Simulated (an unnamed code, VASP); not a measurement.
## Two plane-wave programs on TiN

File INCAR:

```
ALGO     = Normal         # electronic algorithm
DIPOL    = 0.5 0.5 0.500
EDIFF    = 1E-6           # SCF threshold, eV
ENCUT    = 520            # plane-wave cutoff, eV
GGA      = PE             # functional
IDIPOL   = 3            
ISIF     = 2              # what is computed and relaxed
ISMEAR   = -1             # smearing method
LASPH    = True           # aspherical terms in the spheres
LCHARG   = False          # write CHGCAR
LDIPOL   = True         
LREAL    = False          # projectors in reciprocal space
LWAVE    = False          # write WAVECAR
NBANDS   = 44             # bands
NELM     = 60             # most SCF steps
PREC     = Accurate       # precision mode
SIGMA    = 0.08           # smearing width, eV
```

KPOINTS

```
k-points
0
Gamma
  12 12 1
```

Contents of POSCAR:

```
TiN
1.0
    3.0032769431      0.0000000000      0.0000000000
    0.0000000000      3.0032769431      0.0000000000
    0.0000000000      0.0000000000     22.3709000000
Ti N
4 4
Direct
    0.0000000000      0.0000000000      0.3576071486
    0.5000000000      0.5000000000      0.4525357158
    0.0000000000      0.0000000000      0.5474642836
    0.5000000000      0.5000000000      0.6423928514
    0.5000000000      0.5000000000      0.3576071486
    0.0000000000      0.0000000000      0.4525357158
    0.5000000000      0.5000000000      0.5474642836
    0.0000000000      0.0000000000      0.6423928514
```

Input for the unnamed code:

```yaml
crystal:
  lattice:
    - [3.0032769431, 0.0, 0.0]
    - [0.0, 3.0032769431, 0.0]
    - [0.0, 0.0, 22.3709]
  atoms:
    - { symbol: Ti, position: [0.0, 0.0, 0.3576071486] }
    - { symbol: "N", position: [0.5, 0.5, 0.3576071486] }
    - { symbol: Ti, position: [0.5, 0.5, 0.4525357158] }
    - { symbol: "N", position: [0.0, 0.0, 0.4525357158] }
    - { symbol: Ti, position: [0.0, 0.0, 0.5474642836] }
    - { symbol: "N", position: [0.5, 0.5, 0.5474642836] }
    - { symbol: Ti, position: [0.5, 0.5, 0.6423928514] }
    - { symbol: "N", position: [0.0, 0.0, 0.6423928514] }
kpoints:
  mp_grid: { grid: [12, 12, 1] }
scf:
  occupations: { method: fermi_dirac, width: 0.08 }
hamiltonian:
  xc: pbe
  pseudopotentials: { kind: paw }
output:
  forces: true
  stress: true
  eigenvalues: true
  populations: true
efield:
  axis: 3
  amplitude: 0
  dipole_correction: true
```

Alike in both runs: task single point; functional PBE; k mesh 12 × 12 × 1; occupations fermi-dirac, width 0.08 eV; no spin polarisation.

|  | VASP | unnamed code |
| --- | --- | --- |
| version | VASP 6.6.1 | unnamed code |
| potentials or method | VASP PAW PBE potentials, release 64 (Ti_sv, N) | PAW with the unnamed code's default frozen-core files, scalar-relativistic |
| plane-wave cutoff (eV) | 520 | 420 |
| valence electrons in the cell | 68 | 68 |

|  | VASP | unnamed code | unnamed code less VASP |
| --- | --- | --- | --- |
| rms of the force components (eV/Å) | 0.649 | 0.650 | +0.0015 |

The functional is the same, so the differences come from potentials, cutoffs and numerics.

How long it took:

- unnamed code: 9.7 s of wall time on 3 threads of an Arm Neoverse V2, started by `dft run input.yaml --threads 3 --pin off --max-ram 8192MiB --backend cpu --events-out ev --progress --plain --runs-dir out`.

Each time is that of a single run on a host shared with other jobs, which can slow it. A time includes anything else that the run computed. The unnamed code was a development build. These times show the scale of the cost.
